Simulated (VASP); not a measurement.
# AlAs in VASP: single point with PBE+D3(BJ)

Aim: the single point of AlAs with PBE+D3(BJ).

Everything below comes from runs of VASP 6.6.1. Logs are shortened: lines on timing, memory, paths and dates and some standing lists are left out, and cuts for length are marked.

## (1) The cell of the first run

The cell holds a slab with vacuum, 4 atoms: a = 4.038 Å, b = 4.038 Å, c = 18.417 Å, α = 90.00°, β = 90.00°, γ = 120.00°.

## (2) Single point, PBE+D3(BJ) (layers slid over each other)

INCAR

```
SYSTEM = AlAs
PREC     = Accurate       ! precision mode
ENCUT    = 400            ! plane-wave cutoff, eV
EDIFF    = 1E-6           ! SCF threshold, eV
ISMEAR   = 0              ! smearing method
SIGMA    = 0.05           ! smearing width, eV
LREAL    = .False.        ! projectors in reciprocal space
LASPH    = .True.         ! aspherical terms in the spheres
NELM     = 120            ! most SCF steps
ALGO     = Normal         ! electronic algorithm
ISIF     = 2              ! what is computed and relaxed
LWAVE    = .False.        ! write WAVECAR
LCHARG   = .True.         ! write CHGCAR
LDIPOL   = .True.       
IDIPOL   = 3            
DIPOL    = 0.5 0.5 0.374
GGA      = PE             ! functional
IVDW     = 12             ! dispersion correction
LELF     = .True.         ! ELF
LVHAR    = .True.       
LVACPOTAV= .True.       
NBANDS   = 16             ! bands
GGA_COMPAT= .False.      
NELMDL   = -8
```

KPOINTS

```
regular mesh
0
Gamma
  9 9 1
  0 0 0
```

POSCAR

```
AlAs
1.0
    4.0381638297      0.0000000000      0.0000000000
   -2.0190819148      3.4971524611      0.0000000000
    0.0000000000      0.0000000000     18.4172773816
Al As
2 2
Direct
    0.3333333333      0.6666666667      0.2692384215
    0.0000000000      1.2222222222      0.5042698326
    0.6666666667      0.3333333333      0.2443357890
    0.3333333333      0.8888888889      0.4793672000
```

Potentials or basis: VASP PAW PBE potentials, release 64 (Al, As).

Run with:

```sh
> cat potpaw_PBE.64/Al/POTCAR potpaw_PBE.64/As/POTCAR > POTCAR
> mpirun -np 1 vasp_std > vasp.out
```

OUTCAR:

```text
SYSTEM = AlAs
   PREC = Accurate
   ENCUT = 400
   EDIFF = 1E-6
   ISMEAR = 0
   LREAL = .False.
   LASPH = .True.
   NELM = 120
   ISIF = 2
   GGA = PE
   IVDW = 12
   NELMDL = -8
 IVDW          = 12

 ion  position               nearest neighbor table
   1  0.333  0.667  0.269-   3 2.38   3 2.38   3 2.38
   2  0.000  0.222  0.504-   4 2.38   4 2.38   4 2.38
   3  0.667  0.333  0.244-   1 2.38   1 2.38   1 2.38
   4  0.333  0.889  0.479-   2 2.38   2 2.38   2 2.38

  LATTYP: Found a hexagonal cell.
 ALAT       =     4.0381638297
 C/A-ratio  =     4.5608049000

  Lattice vectors:

 A1 = (   4.0381638297,   0.0000000000,   0.0000000000)
 A2 = (  -2.0190819148,   3.4971524611,   0.0000000000)
 A3 = (   0.0000000000,   0.0000000000,  18.4172773816)

Analysis of symmetry for initial positions (statically):
=====================================================================
 Subroutine PRICEL returns:
 Original cell was already a primitive cell.

 Routine SETGRP: Setting up the symmetry group for a
 hexagonal supercell.

 Subroutine GETGRP returns: Found  1 space group operations
 (whereof  1 operations were pure point group operations)
 out of a pool of 24 trial point group operations.

The static configuration has the point symmetry C_1 .

Analysis of symmetry for dynamics (positions and initial velocities):
=====================================================================
 Subroutine PRICEL returns:
 Original cell was already a primitive cell.

 Routine SETGRP: Setting up the symmetry group for a
 hexagonal supercell.

 Subroutine GETGRP returns: Found  1 space group operations
 (whereof  1 operations were pure point group operations)
 out of a pool of 24 trial point group operations.

The dynamic configuration has the point symmetry C_1 .

 Subroutine INISYM returns: Found  1 space group operations
 (whereof  1 operations are pure point group operations),
 and found     1 'primitive' translations

----------------------------------------------------------------------------------------

                                     Primitive cell

  volume of cell :     260.0902

  direct lattice vectors                    reciprocal lattice vectors
     4.038163830  0.000000000  0.000000000     0.247637303  0.142973464  0.000000000
    -2.019081915  3.497152461  0.000000000     0.000000000  0.285946927  0.000000000
     0.000000000  0.000000000 18.417277382     0.000000000  0.000000000  0.054296842

  length of vectors
     4.038163830  4.038163830 18.417277382     0.285946927  0.285946927  0.054296842

  position of ions in fractional coordinates (direct lattice)
     0.333333333  0.666666667  0.269238421
     1.000000000  0.222222222  0.504269833
     0.666666667  0.333333333  0.244335789
     0.333333333  0.888888889  0.479367200

  ion indices of the primitive-cell ions
   primitive index   ion index
                 1           1
                 2           2
                 3           3
                 4           4

----------------------------------------------------------------------------------------

 KPOINTS: regular mesh

Automatic generation of k-mesh.
 Grid dimensions read from file:
 generate k-points for:    9    9    1

 Generating k-lattice:

  Cartesian coordinates                     Fractional coordinates (reciprocal lattice)
     0.027515256  0.015885940  0.000000000     0.111111111  0.000000000  0.000000000
     0.000000000  0.031771881  0.000000000     0.000000000  0.111111111  0.000000000
     0.000000000  0.000000000  0.054296842     0.000000000  0.000000000  1.000000000

  Length of vectors
     0.031771881  0.031771881  0.054296842

  Shift w.r.t. Gamma in fractional coordinates (k-lattice)
     0.000000000  0.000000000  0.000000000

 Subroutine IBZKPT returns following result:
 ===========================================

 Found     41 irreducible k-points:

 Following reciprocal coordinates:
            Coordinates               Weight
  0.000000  0.000000  0.000000      1.000000
  0.111111  0.000000  0.000000      2.000000
  0.000000  0.111111  0.000000      2.000000
 -0.111111  0.111111  0.000000      2.000000
  0.222222  0.000000  0.000000      2.000000
  0.000000  0.222222  0.000000      2.000000
[... 16 lines left out ...]
  0.333333  0.111111  0.000000      2.000000
 -0.111111  0.444444  0.000000      2.000000
 [... further k-points ...]
   k-points           NKPTS =     41   k-points in BZ     NKDIM =     41   number of bands    NBANDS=     16
   number of dos      NEDOS =    301   number of ions     NIONS =      4
   total plane-waves  NPLWV =  94080
   dimension x,y,z NGX =    28 NGY =   28 NGZ =  120
   dimension x,y,z NGXF=    56 NGYF=   56 NGZF=  240
   ions per type =               2   2
   NGX,Y,Z   is equivalent  to a cutoff of  11.53, 11.53, 10.83 a.u.
   NGXF,Y,Z  is equivalent  to a cutoff of  23.05, 23.05, 21.66 a.u.
 SYSTEM =  AlAs
   PREC   = accura    normal or accurate (medium, high low for compatibility)
   ISTART =      0    job   : 0-new  1-cont  2-samecut
   ICHARG =      2    charge: 1-file 2-atom 10-const
   ISPIN  =      1    spin polarized calculation?
   LNONCOLLINEAR =      F non collinear calculations
   LSORBIT =      F    spin-orbit coupling
   LASPH  =      T    aspherical Exc in radial PAW
   ENCUT  =  400.0 eV  29.40 Ry    5.42 a.u.   6.59  6.59 30.03*2*pi/ulx,y,z
   NELM   =    120;   NELMIN=  2; NELMDL= -8     # of ELM steps
   EDIFF  = 0.1E-05   stopping-criterion for ELM
   LREAL  =      F    real-space projection
   EDIFFG = 0.1E-04   stopping-criterion for IOM
   NSW    =      0    number of steps for IOM
   IBRION =     -1    ionic relax: 0-MD 1-quasi-New 2-CG
   NFREE  =      0    steps in history (QN), initial steepest desc. (CG)
   ISIF   =      2    stress and relaxation
   ISYM   =      2    0-nonsym 1-usesym 2-fastsym
   POTIM  = 0.5000    time-step for ionic-motion
   TEBEG  =    0.0;   TEEND  =   0.0 temperature during run
   PSTRESS=    0.0 pullay stress
   NELECT =      16.0000    total number of electrons
   NUPDOWN=      -1.0000    fix difference up-down
   EMIN   =  10.00;   EMAX   =-10.00  energy-range for DOS
   EFERMI =   0.00;   METHOD = LEGACY
   ISMEAR =     0;   SIGMA  =   0.05  broadening in eV -4-tet -1-fermi 0-gaus
   EFERMI_NEDOS =   21; number of points for ismear=-14 and -15
   IALGO  =     38    algorithm
   IMIX   =      4    mixing-type and parameters
     AMIX     =   0.40;   BMIX     =  1.00
     AMIX_MAG =   1.60;   BMIX_MAG =  1.00
  volume/ion in A,a.u.               =      65.02       438.79
  Fermi-wavevector in a.u.,A,eV,Ry     =   0.646259  1.221253  5.682489  0.417651
  Thomas-Fermi vector in A             =   1.714184
   LORBIT       =      0    0 simple, 1 ext, 2 COOP (PROOUT), +10 PAW based schemes
   GGA     = PE    functional components
   LHFCALC =     F    Hartree Fock is set to
   AEXX    =    0.0000 exact exchange contribution
   IVDW    =    12    specifies the selected vdW correction
   LEPSILON=     F    determine dielectric tensor
   LRPA    =     F    only Hartree local field effects (RPA)
 non-spin polarized calculation
 Gauss-broadening in eV      SIGMA  =   0.05
  energy-cutoff  :      400.00
  volume of cell :      260.09
 maximum number of plane-waves:      4789
   NGX = 13   NGY = 13   NGZ = 61

 number of electron      16.0000000 magnetization

 dipolmoment           0.000000      0.000000     -0.137766 electrons x Angstroem

 Free energy of the ion-electron system (eV)
  ---------------------------------------------------
  ext. energy  EPLUGINS =         0.00000000
  ---------------------------------------------------
  free energy    TOTEN  =       -16.80608483 eV

  energy without entropy =      -16.80608483  energy(sigma->0) =      -16.80608483

 E-fermi :  -1.3990     XC(G=0):  -4.1034

 val. band max:       -1.6090948861   @ k =   0.3333   0.3333   0.0000
 cond. band min:      -0.7282153456   @ k =   0.0000   0.0000   0.0000
 fundamental gap:      0.8808795405
 Fermi energy:        -1.3989911001

 k-point     1 :       0.0000    0.0000    0.0000
  band No.  band energies     occupation
      1     -13.4494      2.00000
      2     -12.4768      2.00000
      3      -4.8439      2.00000
      4      -3.4933      2.00000
      5      -3.0996      2.00000
      6      -3.0946      2.00000
[... 8 lines left out ...]
     15       3.0782      0.00000
     16       3.1656      0.00000

 k-point     2 :       0.1111    0.0000    0.0000
  band No.  band energies     occupation
      1     -13.3504      2.00000
      2     -12.3777      2.00000
      3      -4.7876      2.00000
      4      -4.0286      2.00000
      5      -3.4042      2.00000
      6      -3.2686      2.00000
[... 8 lines left out ...]
     15       3.0257      0.00000
     16       3.2690      0.00000

 k-point     3 :       0.0000    0.1111    0.0000
  band No.  band energies     occupation
      1     -13.3503      2.00000
      2     -12.3777      2.00000
      3      -4.7863      2.00000
      4      -4.0323      2.00000
      5      -3.4018      2.00000
      6      -3.2698      2.00000
[... 8 lines left out ...]
     15       3.0891      0.00000
     16       3.2389      0.00000

 k-point     4 :      -0.1111    0.1111    0.0000
  band No.  band energies     occupation
      1     -13.3503      2.00000
      2     -12.3777      2.00000
      3      -4.7842      2.00000
      4      -4.0418      2.00000
      5      -3.3966      2.00000
      6      -3.2663      2.00000
[... 8 lines left out ...]
     15       2.9528      0.00000
     16       3.3141      0.00000

 k-point     5 :       0.2222    0.0000    0.0000
  band No.  band energies     occupation
      1     -13.0727      2.00000
      2     -12.0997      2.00000
      3      -5.5950      2.00000
      4      -4.7166      2.00000
      5      -4.1214      2.00000
      6      -3.6364      2.00000
[... 8 lines left out ...]
     15       3.7477      0.00000
     16       3.8311      0.00000

 k-point     6 :       0.0000    0.2222    0.0000
  band No.  band energies     occupation
      1     -13.0725      2.00000
      2     -12.0998      2.00000
      3      -5.5978      2.00000
      4      -4.7102      2.00000
      5      -4.1252      2.00000
      6      -3.6372      2.00000
[... 8 lines left out ...]
     15       3.7432      0.00000
     16       3.8624      0.00000
[... 267 lines left out ...]
 k-point    21 :       0.1111    0.2222    0.0000
  band No.  band energies     occupation
      1     -12.8268      2.00000
      2     -11.8539      2.00000
      3      -6.3214      2.00000
      4      -5.3798      2.00000
      5      -4.1939      2.00000
      6      -3.8632      2.00000
[... 8 lines left out ...]
     15       3.7409      0.00000
     16       4.1377      0.00000

 k-point    22 :       0.3333   -0.1111    0.0000
  band No.  band energies     occupation
      1     -12.8269      2.00000
      2     -11.8536      2.00000
      3      -6.3212      2.00000
      4      -5.3833      2.00000
      5      -4.1866      2.00000
      6      -3.8760      2.00000
[... 8 lines left out ...]
     15       3.6884      0.00000
     16       4.2414      0.00000

 k-point    23 :       0.3333    0.1111    0.0000
  band No.  band energies     occupation
      1     -12.4636      2.00000
      2     -11.4901      2.00000
      3      -7.2517      2.00000
      4      -6.3028      2.00000
      5      -4.5615      2.00000
      6      -3.6062      2.00000
[... 8 lines left out ...]
     15       4.5192      0.00000
     16       4.8318      0.00000

 k-point    24 :      -0.1111    0.4444    0.0000
  band No.  band energies     occupation
      1     -12.4629      2.00000
      2     -11.4901      2.00000
      3      -7.2558      2.00000
      4      -6.3024      2.00000
      5      -4.5580      2.00000
      6      -3.5975      2.00000
[... 8 lines left out ...]
     15       4.5297      0.00000
     16       4.8956      0.00000

 [... further k-points ...]

------------------------ aborting loop because EDIFF is reached ----------------------------------------

 Edisp (eV)   -0.69866

 E8    (eV) :    -0.3129

  FORCE on cell =-STRESS in cart. coord.  units (eV):
  Direction    XX          YY          ZZ          XY          YZ          ZX
  --------------------------------------------------------------------------------------
  -------------------------------------------------------------------------------------
  Total       0.05860     0.12614    -0.74180     0.06445    -0.22592     0.02721
  in kB       0.36098     0.77704    -4.56957     0.39702    -1.39166     0.16764
  external pressure =       -1.14 kB  Pullay stress =        0.00 kB

 VOLUME and BASIS-vectors are now :
 -----------------------------------------------------------------------------
  energy-cutoff  :      400.00
  volume of cell :      260.09
      direct lattice vectors                 reciprocal lattice vectors
     4.038163830  0.000000000  0.000000000     0.247637303  0.142973464  0.000000000
    -2.019081915  3.497152461  0.000000000     0.000000000  0.285946927  0.000000000
     0.000000000  0.000000000 18.417277382     0.000000000  0.000000000  0.054296842

 POSITION                                       TOTAL-FORCE (eV/Angst)
 -----------------------------------------------------------------------------------
     -0.00000      2.33143      4.95864        -0.017978      0.013213      0.169713
     -0.44868      0.77714      9.28728        -0.012902      0.026651     -0.042790
      2.01908      1.16572      4.50000         0.008436      0.043154      0.011203
     -0.44868      3.10858      8.82864         0.022444     -0.083018     -0.138125
 -----------------------------------------------------------------------------------
    total drift:                                0.000015      0.000005     -0.000110

  FREE ENERGIE OF THE ION-ELECTRON SYSTEM (eV)
  ---------------------------------------------------
  free  energy   TOTEN  =       -17.5047411678 eV

  energy  without entropy=      -17.5047411678  energy(sigma->0) =      -17.50474117

 vacuum level on the upper side and lower side of the slab         2.247         4.012
```

It took 3.3 min on 1 thread of Intel Xeon (Emerald Rapids), shared host; peak memory 0.35 GiB.

What came out:

```yaml
Free_energy: -17.5047 eV
Largest_force: 0.171 eV/Å
Band_gap_on_the_k_mesh: 0.88 eV (least direct gap 1.15 eV)
Dispersion_energy_per_atom: -0.175 eV
```

Forces in eV/Å, atoms in the order of the input:
```
Al  -0.018  0.013  0.170
Al  -0.013  0.027 -0.043
As   0.008  0.043  0.011
As   0.022 -0.083 -0.138
```

Caveat: the cell differs from its parent crystal (layers slid over each other).
